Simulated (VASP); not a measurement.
# BiTe (Fm-3m) in VASP: single point with PBEsol

Aim: the single point of BiTe with PBEsol.

Program: VASP 6.6.1. These are calculated values, not measurements. Logs are shortened: lines on timing, memory, paths and dates and some standing lists are left out, and cuts for length are marked.

**1. The cell of the first run**

The structure is cubic, space group Fm-3m (No. 225). Conventional cell: a = 6.470 Å, b = 6.470 Å, c = 6.470 Å, α = 90.00°, β = 90.00°, γ = 90.00°. Bi (site symmetry m-3m) has 6 Te at 3.23 Å within 4.3 Å. Within 4.3 Å of Te (site symmetry m-3m) lie 6 Bi at 3.23 Å.

**2. Single point, PBEsol**

Input file INCAR:

```
ALGO = Normal
EDIFF = 1E-6
ENCUT = 500
GGA = PS
GGA_COMPAT = F
ISIF = 2
ISMEAR = 0
LASPH = T
LCHARG = T
LELF = T
LREAL = F
LVHAR = T
LWAVE = F
NBANDS = 18
NELM = 120
PREC = Accurate
SIGMA = 0.05
```

Input file KPOINTS:

```
k-points
0
Gamma
  10 10 10
```

Input file POSCAR:

```
BiTe
1.0
    0.0000000000      3.2349999084      3.2349999084
    3.2349999084      0.0000000000      3.2349999084
    3.2349999084      3.2349999084      0.0000000000
Bi Te
1 1
Direct
    0.5000000000      0.5000000000      0.5000000000
    0.0000000000      0.0000000000      0.0000000000
```

Potentials or basis: VASP PAW PBE potentials, release 64 (Bi_d, Te).

Run with:

```
$ cat potpaw_PBE.64/Bi_d/POTCAR potpaw_PBE.64/Te/POTCAR > POTCAR
$ mpirun -np 1 vasp_std > vasp.out
```

OUTCAR:

```text
EDIFF = 1E-6
   ENCUT = 500
   GGA = PS
   ISIF = 2
   ISMEAR = 0
   LASPH = T
   LREAL = F
   NELM = 120
   PREC = Accurate

 ion  position               nearest neighbor table
   1  0.500  0.500  0.500-   2 3.23   2 3.23   2 3.23   2 3.23   2 3.23   2 3.23
   2  0.000  0.000  0.000-   1 3.23   1 3.23   1 3.23   1 3.23   1 3.23   1 3.23

  LATTYP: Found a face centered cubic cell.
 ALAT       =     6.4699998168

  Lattice vectors:

 A1 = (   0.0000000000,   3.2349999084,   3.2349999084)
 A2 = (   3.2349999084,   0.0000000000,   3.2349999084)
 A3 = (   3.2349999084,   3.2349999084,   0.0000000000)

Analysis of symmetry for initial positions (statically):
=====================================================================
 Subroutine PRICEL returns:
 Original cell was already a primitive cell.

 Routine SETGRP: Setting up the symmetry group for a
 face centered cubic supercell.

 Subroutine GETGRP returns: Found 48 space group operations
 (whereof 48 operations were pure point group operations)
 out of a pool of 48 trial point group operations.

The static configuration has the point symmetry O_h .

Analysis of symmetry for dynamics (positions and initial velocities):
=====================================================================
 Subroutine PRICEL returns:
 Original cell was already a primitive cell.

 Routine SETGRP: Setting up the symmetry group for a
 face centered cubic supercell.

 Subroutine GETGRP returns: Found 48 space group operations
 (whereof 48 operations were pure point group operations)
 out of a pool of 48 trial point group operations.

The dynamic configuration has the point symmetry O_h .

 Subroutine INISYM returns: Found 48 space group operations
 (whereof 48 operations are pure point group operations),
 and found     1 'primitive' translations

----------------------------------------------------------------------------------------

                                     Primitive cell

  volume of cell :      67.7100

  direct lattice vectors                    reciprocal lattice vectors
     0.000000000  3.234999908  3.234999908    -0.154559510  0.154559510  0.154559510
     3.234999908  0.000000000  3.234999908     0.154559510 -0.154559510  0.154559510
     3.234999908  3.234999908  0.000000000     0.154559510  0.154559510 -0.154559510
[... 80 lines left out ...]
   LSORBIT =      F    spin-orbit coupling
   LASPH  =      T    aspherical Exc in radial PAW
   ENCUT  =  500.0 eV  36.75 Ry    6.06 a.u.   8.34  8.34  8.34*2*pi/ulx,y,z
   NELM   =    120;   NELMIN=  2; NELMDL= -5     # of ELM steps
   EDIFF  = 0.1E-05   stopping-criterion for ELM
   LREAL  =      F    real-space projection
   EDIFFG = 0.1E-04   stopping-criterion for IOM
   NSW    =      0    number of steps for IOM
   IBRION =     -1    ionic relax: 0-MD 1-quasi-New 2-CG
   NFREE  =      0    steps in history (QN), initial steepest desc. (CG)
   ISIF   =      2    stress and relaxation
   ISYM   =      2    0-nonsym 1-usesym 2-fastsym
   POTIM  = 0.5000    time-step for ionic-motion
   TEBEG  =    0.0;   TEEND  =   0.0 temperature during run
   PSTRESS=    0.0 pullay stress
   NELECT =      21.0000    total number of electrons
   NUPDOWN=      -1.0000    fix difference up-down
   EMIN   =  10.00;   EMAX   =-10.00  energy-range for DOS
   EFERMI =   0.00;   METHOD = LEGACY
   ISMEAR =     0;   SIGMA  =   0.05  broadening in eV -4-tet -1-fermi 0-gaus
   EFERMI_NEDOS =   21; number of points for ismear=-14 and -15
   IALGO  =     38    algorithm
   IMIX   =      4    mixing-type and parameters
     AMIX     =   0.40;   BMIX     =  1.00
     AMIX_MAG =   1.60;   BMIX_MAG =  1.00
  volume/ion in A,a.u.               =      33.85       228.46
  Fermi-wavevector in a.u.,A,eV,Ry     =   1.108146  2.094092 16.707786  1.227988
  Thomas-Fermi vector in A             =   2.244669
   LORBIT       =      0    0 simple, 1 ext, 2 COOP (PROOUT), +10 PAW based schemes
   GGA     = PS    functional components
   LHFCALC =     F    Hartree Fock is set to
   AEXX    =    0.0000 exact exchange contribution
   IVDW    =     0    specifies the selected vdW correction
   LEPSILON=     F    determine dielectric tensor
   LRPA    =     F    only Hartree local field effects (RPA)
 non-spin polarized calculation
 Gauss-broadening in eV      SIGMA  =   0.05
  energy-cutoff  :      500.00
  volume of cell :       67.71
 maximum number of plane-waves:      1759
 NGX is ok and might be reduce to    36

 number of electron      21.0000001 magnetization

 Free energy of the ion-electron system (eV)
  ---------------------------------------------------
  ext. energy  EPLUGINS =         0.00000000
  ---------------------------------------------------
  free energy    TOTEN  =        -7.97449302 eV

  energy without entropy =       -7.97208080  energy(sigma->0) =       -7.97328691

 E-fermi :   6.4601     XC(G=0):  -9.5938

 val. band max:        6.4390068645   @ k =   0.2000   0.1000   0.0000
 cond. band min:       6.4608588946   @ k =  -0.2000   0.1000   0.0000
 fundamental gap:      0.0218520301
 Fermi energy:         6.4601499821

 k-point     1 :       0.0000    0.0000    0.0000
  band No.  band energies     occupation
      1     -16.5755      2.00000
      2     -16.5755      2.00000
      3     -16.5709      2.00000
      4     -16.5709      2.00000
      5     -16.5709      2.00000
      6      -7.0443      2.00000
[... 481 lines left out ...]
      5     -16.5625      2.00000
      6      -5.7298      2.00000
[... 10 lines left out ...]
     17      15.4179      0.00000
     18      15.5030      0.00000

 [... further k-points ...]

------------------------ aborting loop because EDIFF is reached ----------------------------------------

  FORCE on cell =-STRESS in cart. coord.  units (eV):
  Direction    XX          YY          ZZ          XY          YZ          ZX
  --------------------------------------------------------------------------------------
  -------------------------------------------------------------------------------------
  Total       -0.7079179     -0.7079179     -0.7079179      0.0000000     -0.0000000     -0.0000000
  in kB      -16.7509963    -16.7509963    -16.7509963      0.0000000     -0.0000000     -0.0000000
  external PRESSURE =     -16.7509963 kB  Pullay stress =       0.0000000 kB

 VOLUME and BASIS-vectors are now :
 -----------------------------------------------------------------------------
  energy-cutoff  :      500.00
  volume of cell :       67.71
      direct lattice vectors                 reciprocal lattice vectors
     0.000000000  3.234999908  3.234999908    -0.154559510  0.154559510  0.154559510
     3.234999908  0.000000000  3.234999908     0.154559510 -0.154559510  0.154559510
     3.234999908  3.234999908  0.000000000     0.154559510  0.154559510 -0.154559510

 POSITION                                       TOTAL-FORCE (eV/Angst)
 -----------------------------------------------------------------------------------
      3.23500      3.23500      3.23500        -0.000000      0.000000     -0.000000
      0.00000      0.00000      0.00000         0.000000     -0.000000      0.000000
 -----------------------------------------------------------------------------------
    total drift:                                0.000000      0.000000      0.000000

  FREE ENERGIE OF THE ION-ELECTRON SYSTEM (eV)
  ---------------------------------------------------
  free  energy   TOTEN  =        -7.9744930203 eV

  energy  without entropy=       -7.9720807993  energy(sigma->0) =       -7.97328691
```

stdout:

```text
POSCAR found type information on POSCAR BiTe
 POSCAR found :  2 types and       2 ions
 scaLAPACK will be used
 -----------------------------------------------------------------------------
|                                                                             |
|                                                                             |
|     You enforced a specific xc type in the INCAR file but a different       |
|     I HOPE YOU KNOW WHAT YOU ARE DOING!                                     |
|                                                                             |
 -----------------------------------------------------------------------------

 LDA part: xc-table for (Slater+PW92), standard interpolation
 POSCAR, INCAR and KPOINTS ok, starting setup
 FFT: planning ... GRIDC
 FFT: planning ... GRID_SOFT
 FFT: planning ... GRID
 WAVECAR not read
 entering main loop
```

Wall time 65 s (1 thread of Intel Xeon 8481C, shared host); peak memory 0.23 GiB.

What came out:

| Item | Value |
| --- | --- |
| Free energy | -7.9745 eV |
| Pressure | -1.7 GPa |
| Band gap on the k mesh | zero (an odd number of electrons rules out a gap without spin polarisation) |

Levels at points of the mesh, in eV from the Fermi level:
```csv
k point,band 6,band 7,band 8,band 9,band 10,band 11,band 12,band 13,band 14,band 15
"(0.00, 0.00, 0.00)",-13.50,-8.11,-2.50,-2.50,-2.50,2.18,2.18,2.18,4.67,4.67
"(0.50, 0.00, 0.00)",-11.54,-11.23,-1.87,-1.87,-1.58,-0.83,-0.60,-0.60,7.27,7.75
"(0.50, 0.50, 0.00)",-11.74,-9.93,-5.64,-3.98,-3.98,2.20,3.62,3.62,4.98,8.73
```

Caveat: the PAW data sets were made with another functional, which shifts forces and pressure a little; spin-orbit coupling is left out, which moves the levels of the heavy elements; an odd number of electrons without spin polarisation forces a metal; a magnetic or distorted state may lie lower.

The gap in the log of VASP goes by the Fermi energy; the results here count the filled bands.